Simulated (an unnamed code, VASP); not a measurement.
One calculation of B2N3O, two programs

Contents of INCAR:

```
SYSTEM = B2N3O
ALGO = Normal
EDIFF = 1E-6
ENCUT = 520
GGA = PE
ISIF = 2
ISMEAR = 0
LASPH = .True.
LCHARG = .True.
LELF = .True.
LREAL = .False.
LVHAR = .True.
LWAVE = .False.
NBANDS = 22
NELM = 80
PREC = Accurate
SIGMA = 0.1
```

KPOINTS

```
k-points
0
Gamma
  6 6 4
  0 0 0
```

POSCAR

```
B2N3O
1.0
    3.5549236200      0.0000000000      0.0000000000
   -1.7774618100      3.0786541700      0.0000000000
    0.0000000000      0.0000000000      6.1362782300
B N O
2 3 1
Direct
    0.0000000000      0.0000000000      0.7635365100
    0.0000000000      0.0000000000      0.2364634900
    0.3333333300      0.6666666700      0.0739118300
    0.6666666700      0.3333333300      0.9260881700
    0.0000000000      0.0000000000      0.5000000000
    0.0000000000      0.0000000000      0.0000000000
```

Input for the unnamed code:

```yaml
crystal:
  lattice:
    - [3.55492362, 0.0, 0.0]
    - [-1.77746181, 3.07865417, 0.0]
    - [0.0, 0.0, 6.13627823]
  atoms:
    - { symbol: B, position: [0.0, 0.0, 0.76353651] }
    - { symbol: B, position: [0.0, 0.0, 0.23646349] }
    - { symbol: "N", position: [0.33333333, 0.66666667, 0.07391183] }
    - { symbol: "N", position: [0.66666667, 0.33333333, 0.92608817] }
    - { symbol: "N", position: [0.0, 0.0, 0.5] }
    - { symbol: O, position: [0.0, 0.0, 0.0] }
basis:
  ecutwfc: 420
kpoints:
  mp_grid: { grid: [6, 6, 4] }
hamiltonian:
  xc: pbe
scf:
  occupations: { method: gaussian, width: 0.1 }
  lower_state_search: "off"
output:
  forces: true
  stress: true
  eigenvalues: true
```

Alike in both runs: task single point; functional PBE; k mesh 6 × 6 × 4; occupations gaussian, width 0.1 eV; no spin polarisation.

|  | VASP | unnamed code |
| --- | --- | --- |
| version | VASP 6.6.1 | unnamed code |
| potentials or method | VASP PAW PBE potentials, release 64 (B, N, O) | scalar-relativistic, plane waves, PAW |
| plane-wave cutoff (eV) | 520 | 420 |
| valence electrons in the cell | 27 | 27 |

The unnamed code gave:

```
gap on the k mesh at the Fermi level (eV)                     : none
pressure (GPa)                                                : -23.1
traceless stress, the component that is largest in VASP (GPa) : -62.38
rms of the force components (eV/Å)                            : 1.263
```

Question: Which values does VASP return?

Answer: gap on the k mesh at the Fermi level (eV): none; pressure (GPa): -23.2; traceless stress, the component that is largest in VASP (GPa): -62.19; rms of the force components (eV/Å): 1.274.

Atom by atom the forces differ by 0.011 eV/Å (rms over components). A gap of «none» marks a metal or a gap that the smearing closes. The functional is the same, so the differences come from potentials, cutoffs and numerics.

Cost of the runs:

- unnamed code: 2.5 s of wall time on 1 thread of an Intel Xeon at 2.7 GHz, started by `dft run input.yaml --threads 1 --pin off --max-ram 2560MiB --backend cpu --events-out ev --progress --plain --runs-dir out`.

Each time is that of a single run on a shared host, so it is rough. A run may also have computed things that aren't shown. The unnamed code was a development build.
